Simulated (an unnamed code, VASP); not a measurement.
## Two plane-wave programs on PbO

Contents of INCAR:

```
SYSTEM = PbO
PREC = Accurate
ENCUT = 520
EDIFF = 1E-7
ISMEAR = 0
SIGMA = 0.01
LREAL = .FALSE.
LASPH = .TRUE.
NELM = 80
ALGO = Normal
ISIF = 2
LWAVE = .FALSE.
LCHARG = .TRUE.
GGA = CA
LELF = .TRUE.
LVHAR = .TRUE.
NBANDS = 28
```

KPOINTS

```
regular mesh
0
G
  12 12 4
  0 0 0
```

File POSCAR:

```
PbO
1.0
    4.1968627715      0.0000000000      0.0000000000
   -2.0984313858      3.6345897763      0.0000000000
    0.0000000000      0.0000000000      5.6222891698
Pb O
2 2
Direct
    0.3333333333      0.6666666667     -0.0195315528
    0.6666666667      0.3333333333      0.4804684472
    0.3333333333      0.6666666667      0.3945315528
    0.6666666667      0.3333333333      0.8945315528
```

Input for the unnamed code:

```yaml
crystal:
  lattice:
    - [4.1968627715, 0.0, 0.0]
    - [-2.0984313858, 3.6345897763, 0.0]
    - [0.0, 0.0, 5.6222891698]
  atoms:
    - { symbol: Pb, position: [0.3333333333, 0.6666666667, -0.0195315528] }
    - { symbol: Pb, position: [0.6666666667, 0.3333333333, 0.4804684472] }
    - { symbol: O, position: [0.3333333333, 0.6666666667, 0.3945315528] }
    - { symbol: O, position: [0.6666666667, 0.3333333333, 0.8945315528] }
kpoints:
  mp_grid: { grid: [12, 12, 4] }
  band_path:
    path:
      - [0.0, 0.0, 0.0]
      - [0.5, 0.0, 0.0]
      - [0.3333333333, 0.3333333333, 0.0]
      - [0.0, 0.0, 0.5]
      - [0.5, 0.0, 0.5]
      - [0.3333333333, 0.3333333333, 0.5]
      - [0.0, -0.5, 0.40625]
    npoints: 1
hamiltonian:
  xc: lda
scf:
  occupations: { method: fixed }
  n_extra_bands: 5
output:
  forces: true
  stress: true
  eigenvalues: true
  write_density: true
  write_potential: true
  elf: true
  volumetric_format: npy
```

Alike in both runs: task single point; functional LDA; k mesh 12 × 12 × 4; no spin polarisation.

|  | VASP | unnamed code |
| --- | --- | --- |
| version | VASP 6.6.1 | unnamed code |
| potentials or method | VASP PAW LDA potentials, release 64 (Pb_d, O) | plane waves, PAW |
| plane-wave cutoff (eV) | 520 | 420 |
| occupations | gaussian, width 0.01 eV | fixed |
| valence electrons in the cell | 40 | 40 |

The unnamed code gave:

```
gap on the k mesh at the Fermi level (eV)                     : 1.83
pressure (GPa)                                                : -3.5
traceless stress, the component that is largest in VASP (GPa) : 0.25
rms of the force components (eV/Å)                            : 0.022
```

What did VASP give for the same quantities?

gap on the k mesh at the Fermi level (eV): 1.81; pressure (GPa): -3.3; traceless stress, the component that is largest in VASP (GPa): 0.31; rms of the force components (eV/Å): 0.011.

LDA's correlation is that of Perdew and Zunger in VASP and of Perdew and Wang (1992) in the unnamed code. Atom by atom the forces differ by 0.011 eV/Å (rms over components).

Spin-orbit coupling is off throughout.

How long it took:

|  | unnamed code | VASP |
| --- | --- | --- |
| wall time | 14 s | not given |
| run on | 2 threads | 1 core |
| processor | Arm Neoverse N1 | Intel Xeon Platinum 8259CL (Skylake/Cascade Lake) |
| launch command | `dft run input.yaml --threads 2 --pin off --max-ram 2211MiB --backend cpu --events-out ev --progress --plain --runs-dir out` | `mpirun -np 1 vasp_std > vasp.out` |

Each run was timed once on a host shared with other jobs, which can slow it. A time includes anything else that the run computed. The unnamed code was a development build. These times show the scale of the cost.
